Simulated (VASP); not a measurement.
# KBr in VASP: further runs

Runs on KBr. Level: LDA. Tasks: single point, relaxation of the atoms.

Everything below comes from runs of VASP 6.6.1. Logs are shortened: lines on timing, memory, paths and dates and some standing lists are left out, and cuts for length are marked.

## (1) The cell of the first run

The structure is cubic, space group Fm-3m (No. 225). The conventional cell has a = 6.375 Å, b = 6.375 Å, c = 6.375 Å, α = 90.00°, β = 90.00°, γ = 90.00°. Within 4.2 Å of K (site symmetry m-3m) lie 6 Br at 3.19 Å. Br (site symmetry m-3m) has 6 K at 3.19 Å within 4.2 Å.

## (2) Single point, LDA

Contents of INCAR:

```
SYSTEM = KBr
ALGO = Normal
EDIFF = 1E-6
ENCUT = 500
GGA_COMPAT = .FALSE.
ISIF = 2
ISMEAR = 1
ISYM = 0
LASPH = .TRUE.
LCHARG = .FALSE.
LREAL = .FALSE.
LWAVE = .FALSE.
NBANDS = 15
NELM = 120
PREC = Accurate
SIGMA = 0.025
```

Contents of KPOINTS:

```
k-points
0
G
  6 6 6
  0 0 0
```

Contents of POSCAR:

```
KBr
1.0
    0.0000000000      3.1875533123      3.1875533123
    3.1875533123      0.0000000000      3.1875533123
    3.1875533123      3.1875533123      0.0000000000
K Br
1 1
Direct
    0.0000000000      0.0000000000      0.0000000000
    0.5000000000      0.5000000000      0.5000000000
```

Potentials or basis: VASP PAW LDA potentials, release 64 (K_sv, Br).

Command:

```console
$ cat potpaw_LDA.64/K_sv/POTCAR potpaw_LDA.64/Br/POTCAR > POTCAR
$ mpirun -np 1 vasp_std > vasp.out
```

OUTCAR:

```text
SYSTEM = KBr
   EDIFF = 1E-6
   ENCUT = 500
   ISIF = 2
   ISMEAR = 1
   ISYM = 0
   LASPH = .TRUE.
   LREAL = .FALSE.
   NELM = 120
   PREC = Accurate

 ion  position               nearest neighbor table
   1  0.000  0.000  0.000-   2 3.19   2 3.19   2 3.19   2 3.19   2 3.19   2 3.19
   2  0.500  0.500  0.500-   1 3.19   1 3.19   1 3.19   1 3.19   1 3.19   1 3.19

IMPORTANT INFORMATION: All symmetrisations will be switched off!
NOSYMM: (Re-)initialisation of all symmetry stuff for point group C_1.

----------------------------------------------------------------------------------------

                                     Primitive cell

  volume of cell :      64.7742

  direct lattice vectors                    reciprocal lattice vectors
     0.000000000  3.187553312  3.187553312    -0.156860122  0.156860122  0.156860122
     3.187553312  0.000000000  3.187553312     0.156860122 -0.156860122  0.156860122
     3.187553312  3.187553312  0.000000000     0.156860122  0.156860122 -0.156860122

  length of vectors
     4.507881125  4.507881125  4.507881125     0.271689700  0.271689700  0.271689700

  position of ions in fractional coordinates (direct lattice)
     0.000000000  0.000000000  0.000000000
     0.500000000  0.500000000  0.500000000

  ion indices of the primitive-cell ions
   primitive index   ion index
                 1           1
                 2           2

----------------------------------------------------------------------------------------

 KPOINTS: k-points

Automatic generation of k-mesh.
 Grid dimensions read from file:
 generate k-points for:    6    6    6

 Generating k-lattice:

  Cartesian coordinates                     Fractional coordinates (reciprocal lattice)
    -0.026143354  0.026143354  0.026143354     0.166666667  0.000000000  0.000000000
     0.026143354 -0.026143354  0.026143354     0.000000000  0.166666667  0.000000000
     0.026143354  0.026143354 -0.026143354     0.000000000  0.000000000  0.166666667

  Length of vectors
     0.045281617  0.045281617  0.045281617

  Shift w.r.t. Gamma in fractional coordinates (k-lattice)
     0.000000000  0.000000000  0.000000000

 Subroutine IBZKPT returns following result:
 ===========================================

 Found    112 irreducible k-points:

 Following reciprocal coordinates:
            Coordinates               Weight
  0.000000  0.000000  0.000000      1.000000
  0.166667  0.000000  0.000000      2.000000
  0.000000  0.166667  0.000000      2.000000
  0.000000  0.000000  0.166667      2.000000
  0.166667  0.166667  0.166667      2.000000
  0.333333  0.000000  0.000000      2.000000
[... 16 lines left out ...]
  0.166667 -0.166667 -0.166667      2.000000
  0.333333  0.333333  0.166667      2.000000
 [... further k-points ...]
   k-points           NKPTS =    112   k-points in BZ     NKDIM =    112   number of bands    NBANDS=     15
   number of dos      NEDOS =    301   number of ions     NIONS =      2
   total plane-waves  NPLWV =  46656
   dimension x,y,z NGX =    36 NGY =   36 NGZ =   36
   dimension x,y,z NGXF=    72 NGYF=   72 NGZF=   72
   ions per type =               1   1
   NGX,Y,Z   is equivalent  to a cutoff of  13.28, 13.28, 13.28 a.u.
   NGXF,Y,Z  is equivalent  to a cutoff of  26.55, 26.55, 26.55 a.u.
 SYSTEM =  KBr
   PREC   = accura    normal or accurate (medium, high low for compatibility)
   ISTART =      0    job   : 0-new  1-cont  2-samecut
   ICHARG =      2    charge: 1-file 2-atom 10-const
   ISPIN  =      1    spin polarized calculation?
   LNONCOLLINEAR =      F non collinear calculations
   LSORBIT =      F    spin-orbit coupling
   LASPH  =      T    aspherical Exc in radial PAW
   ENCUT  =  500.0 eV  36.75 Ry    6.06 a.u.   8.22  8.22  8.22*2*pi/ulx,y,z
   NELM   =    120;   NELMIN=  2; NELMDL= -5     # of ELM steps
   EDIFF  = 0.1E-05   stopping-criterion for ELM
   LREAL  =      F    real-space projection
   EDIFFG = 0.1E-04   stopping-criterion for IOM
   NSW    =      0    number of steps for IOM
   IBRION =     -1    ionic relax: 0-MD 1-quasi-New 2-CG
   NFREE  =      0    steps in history (QN), initial steepest desc. (CG)
   ISIF   =      2    stress and relaxation
   ISYM   =      0    0-nonsym 1-usesym 2-fastsym
   POTIM  = 0.5000    time-step for ionic-motion
   TEBEG  =    0.0;   TEEND  =   0.0 temperature during run
   PSTRESS=    0.0 pullay stress
   NELECT =      16.0000    total number of electrons
   NUPDOWN=      -1.0000    fix difference up-down
   EMIN   =  10.00;   EMAX   =-10.00  energy-range for DOS
   EFERMI =   0.00;   METHOD = LEGACY
   ISMEAR =     1;   SIGMA  =   0.03  broadening in eV -4-tet -1-fermi 0-gaus
   EFERMI_NEDOS =   21; number of points for ismear=-14 and -15
   IALGO  =     38    algorithm
   IMIX   =      4    mixing-type and parameters
     AMIX     =   0.40;   BMIX     =  1.00
     AMIX_MAG =   1.60;   BMIX_MAG =  1.00
  volume/ion in A,a.u.               =      32.39       218.56
  Fermi-wavevector in a.u.,A,eV,Ry     =   1.027182  1.941092 14.355544  1.055103
  Thomas-Fermi vector in A             =   2.161114
   LORBIT       =      0    0 simple, 1 ext, 2 COOP (PROOUT), +10 PAW based schemes
   GGA     = CA    functional components
   LHFCALC =     F    Hartree Fock is set to
   AEXX    =    0.0000 exact exchange contribution
   IVDW    =     0    specifies the selected vdW correction
   LEPSILON=     F    determine dielectric tensor
   LRPA    =     F    only Hartree local field effects (RPA)
 non-spin polarized calculation
 Methfessel and Paxton  Order N= 1 SIGMA  =   0.03
  energy-cutoff  :      500.00
  volume of cell :       64.77
 maximum number of plane-waves:      1676
 NGX is ok and might be reduce to    36

 number of electron      16.0000000 magnetization

 Free energy of the ion-electron system (eV)
  ---------------------------------------------------
  ext. energy  EPLUGINS =         0.00000000
  ---------------------------------------------------
  free energy    TOTEN  =        -6.83453989 eV

  energy without entropy =       -6.83456002  energy(sigma->0) =       -6.83454660

 E-fermi :  -1.4320     XC(G=0):  -8.3098

 val. band max:       -1.4530398509   @ k =   0.0000   0.0000   0.0000
 cond. band min:       2.8712901741   @ k =   0.0000   0.0000   0.0000
 fundamental gap:      4.3243300250
 Fermi energy:        -1.4319933651

 k-point     1 :       0.0000    0.0000    0.0000
  band No.  band energies     occupation
      1     -28.6664      2.00000
      2     -13.9186      2.00000
      3     -12.3913      2.00000
      4     -12.3913      2.00000
      5     -12.3913      2.00000
      6      -1.4530      2.00001
      7      -1.4530      2.00000
      8      -1.4530      1.99999
      9       2.8713      0.00000
     10       5.8865      0.00000
     11       5.8865      0.00000
     12       5.8865      0.00000
     13       6.8334      0.00000
     14       6.8334      0.00000
     15       9.9869      0.00000

 k-point     2 :       0.1667    0.0000    0.0000
  band No.  band energies     occupation
      1     -28.6637      2.00000
      2     -13.9747      2.00000
      3     -12.3933      2.00000
      4     -12.3933      2.00000
      5     -12.3113      2.00000
      6      -1.9255      2.00000
      7      -1.5752      2.00000
      8      -1.5752      2.00000
      9       3.6195      0.00000
     10       5.7560      0.00000
     11       6.2499      0.00000
     12       6.2499      0.00000
     13       7.2634      0.00000
     14       7.2634      0.00000
     15      11.0397      0.00000

 k-point     3 :       0.0000    0.1667    0.0000
  band No.  band energies     occupation
      1     -28.6637      2.00000
      2     -13.9747      2.00000
      3     -12.3933      2.00000
      4     -12.3933      2.00000
      5     -12.3113      2.00000
      6      -1.9255      2.00000
      7      -1.5752      2.00000
      8      -1.5752      2.00000
      9       3.6195      0.00000
     10       5.7560      0.00000
     11       6.2499      0.00000
     12       6.2499      0.00000
     13       7.2634      0.00000
     14       7.2634      0.00000
     15      11.0397      0.00000

 k-point     4 :       0.0000    0.0000    0.1667
  band No.  band energies     occupation
      1     -28.6637      2.00000
      2     -13.9747      2.00000
      3     -12.3933      2.00000
      4     -12.3933      2.00000
      5     -12.3113      2.00000
      6      -1.9255      2.00000
      7      -1.5752      2.00000
      8      -1.5752      2.00000
      9       3.6195      0.00000
     10       5.7560      0.00000
     11       6.2499      0.00000
     12       6.2499      0.00000
     13       7.2634      0.00000
     14       7.2634      0.00000
     15      11.0397      0.00000
[... 307 lines left out ...]
 k-point    22 :       0.1667    0.3333    0.0000
  band No.  band energies     occupation
      1     -28.6582      2.00000
      2     -14.0065      2.00000
      3     -12.4155      2.00000
      4     -12.4127      2.00000
      5     -12.2431      2.00000
      6      -2.4618      2.00000
      7      -1.7841      2.00000
      8      -1.7158      2.00000
      9       4.6936      0.00000
     10       5.1818      0.00000
     11       7.4699      0.00000
     12       7.4992      0.00000
     13       7.7917      0.00000
     14       8.3585      0.00000
     15      10.3751      0.00000

 k-point    23 :       0.1667   -0.1667   -0.1667
  band No.  band energies     occupation
      1     -28.6582      2.00000
      2     -14.0065      2.00000
      3     -12.4155      2.00000
      4     -12.4127      2.00000
      5     -12.2431      2.00000
      6      -2.4618      2.00000
      7      -1.7841      2.00000
      8      -1.7158      2.00000
      9       4.6936      0.00000
     10       5.1818      0.00000
     11       7.4699      0.00000
     12       7.4992      0.00000
     13       7.7917      0.00000
     14       8.3585      0.00000
     15      10.3751      0.00000

 k-point    24 :       0.3333    0.3333    0.1667
  band No.  band energies     occupation
      1     -28.6582      2.00000
      2     -14.0065      2.00000
      3     -12.4155      2.00000
      4     -12.4127      2.00000
      5     -12.2431      2.00000
      6      -2.4618      2.00000
      7      -1.7841      2.00000
      8      -1.7158      2.00000
      9       4.6936      0.00000
     10       5.1818      0.00000
     11       7.4699      0.00000
     12       7.4992      0.00000
     13       7.7917      0.00000
     14       8.3585      0.00000
     15      10.3751      0.00000

 [... further k-points ...]
[... 5 lines left out ...]
  --------------------------------------------------------------------------------------
  -------------------------------------------------------------------------------------
  Total        0.0232720      0.0232711      0.0232760      0.0000007     -0.0000006      0.0000013
  in kB        0.5756269      0.5756061      0.5757270      0.0000184     -0.0000142      0.0000311
  external PRESSURE =       0.5756533 kB  Pullay stress =       0.0000000 kB

 VOLUME and BASIS-vectors are now :
 -----------------------------------------------------------------------------
  energy-cutoff  :      500.00
  volume of cell :       64.77
      direct lattice vectors                 reciprocal lattice vectors
     0.000000000  3.187553312  3.187553312    -0.156860122  0.156860122  0.156860122
     3.187553312  0.000000000  3.187553312     0.156860122 -0.156860122  0.156860122
     3.187553312  3.187553312  0.000000000     0.156860122  0.156860122 -0.156860122

 POSITION                                       TOTAL-FORCE (eV/Angst)
 -----------------------------------------------------------------------------------
      0.00000      0.00000      0.00000        -0.000009      0.000002      0.000009
      3.18755      3.18755      3.18755         0.000009     -0.000002     -0.000009
 -----------------------------------------------------------------------------------
    total drift:                                0.000022     -0.000016      0.000013

  FREE ENERGIE OF THE ION-ELECTRON SYSTEM (eV)
  ---------------------------------------------------
  free  energy   TOTEN  =        -6.8345398903 eV

  energy  without entropy=       -6.8345600219  energy(sigma->0) =       -6.83454660
```

Run time: 73 s. Hardware: 1 thread of Intel Xeon (Emerald Rapids), shared host; peak memory 0.24 GiB.

What came out:

```yaml
Free_energy: -6.8345 eV
Pressure: 0.1 GPa
Band_gap_on_the_k_mesh: 4.32 eV
```

Levels at points of the mesh, in eV from the valence-band top:
```
           k point  band 4  band 5  band 6  band 7  band 8  band 9  band 10  band 11  band 12  band 13
(0.00, 0.00, 0.00)  -10.94  -10.94    0.00    0.00    0.00    4.32     7.34     7.34     7.34     8.29
(0.50, 0.00, 0.00)  -10.95  -10.64   -1.48   -0.45   -0.45    6.46     8.30     9.79     9.79    10.16
(0.00, 0.50, 0.00)  -10.95  -10.64   -1.48   -0.45   -0.45    6.46     8.30     9.79     9.79    10.16
(0.00, 0.00, 0.50)  -10.95  -10.64   -1.48   -0.45   -0.45    6.46     8.30     9.79     9.79    10.16
(0.50, 0.50, 0.50)  -10.95  -10.64   -1.48   -0.45   -0.45    6.46     8.30     9.79     9.79    10.16
(0.50, 0.50, 0.00)  -11.00  -11.00   -0.96   -0.33   -0.33    5.41     7.25     9.35     9.73     9.84
(0.00, 0.50, 0.50)  -11.00  -11.00   -0.96   -0.33   -0.33    5.41     7.25     9.35     9.73     9.84
(0.50, 0.00, 0.50)  -11.00  -11.00   -0.96   -0.33   -0.33    5.41     7.25     9.35     9.73     9.84
```

## (3) Relaxation of the atoms, LDA (equal xy, yz and zx engineering shears of +0.5 %)

Contents of INCAR:

```
SYSTEM = KBr
  PREC = Accurate
  ENCUT = 450
  EDIFF = 1E-7
  ISMEAR = 0
  SIGMA = 0.01
  LREAL = .FALSE.
  LASPH = .TRUE.
  NELM = 120
  ALGO = Normal
  ISIF = 2
  LWAVE = .FALSE.
  LCHARG = .FALSE.
  IBRION = 2
  NSW = 50
  EDIFFG = -0.002
  GGA_COMPAT = .FALSE.
  NELMIN = 4
```

Contents of KPOINTS:

```
regular mesh
0
G
  6 6 6
  0 0 0
```

Contents of POSCAR:

```
KBr
1.0
    0.0159377666      3.1955221956      3.1955221956
    3.1955221956      0.0159377666      3.1955221956
    3.1955221956      3.1955221956      0.0159377666
K Br
1 1
Direct
    0.0000000000      0.0000000000      0.0000000000
    0.5000000000      0.5000000000      0.5000000000
```

Potentials or basis: VASP PAW LDA potentials, release 64 (K_sv, Br).

Command:

```console
$ cat potpaw_LDA.64/K_sv/POTCAR potpaw_LDA.64/Br/POTCAR > POTCAR
$ mpirun -np 1 vasp_std > vasp.out
```

It took 9.4 s on 1 thread of Intel Xeon 8481C, shared host; peak memory 0.16 GiB.

The run converged. Its results:

- Free energy: -6.8344 eV
- Pressure after relaxing: 0.1 GPa
- Band gap on the k mesh: 4.32 eV

Final structure:
```xyz
2
Lattice="0.0159 3.1955 3.1955 3.1955 0.0159 3.1955 3.1955 3.1955 0.0159" Properties=species:S:1:pos:R:3 pbc="T T T"
K     0.0000    0.0000    0.0000
Br    3.2035    3.2035    3.2035
```

Levels at points of the mesh, in eV from the valence-band top:
| k point | band 6 | band 7 | band 8 | band 9 | band 10 | band 11 |
| --- | --- | --- | --- | --- | --- | --- |
| (0.00, 0.00, 0.00) | -0.02 | 0.00 | 0.00 | 4.32 | 7.29 | 7.36 |
| (0.50, 0.00, 0.00) | -1.49 | -0.47 | -0.45 | 6.46 | 8.30 | 9.76 |
| (0.50, 0.50, 0.00) | -0.97 | -0.35 | -0.33 | 5.40 | 7.24 | 9.35 |
| (0.50, 0.50, 0.50) | -1.49 | -0.44 | -0.44 | 6.46 | 8.27 | 9.76 |

Caveat: the cell differs from its parent crystal (equal xy, yz and zx engineering shears of +0.5 %).
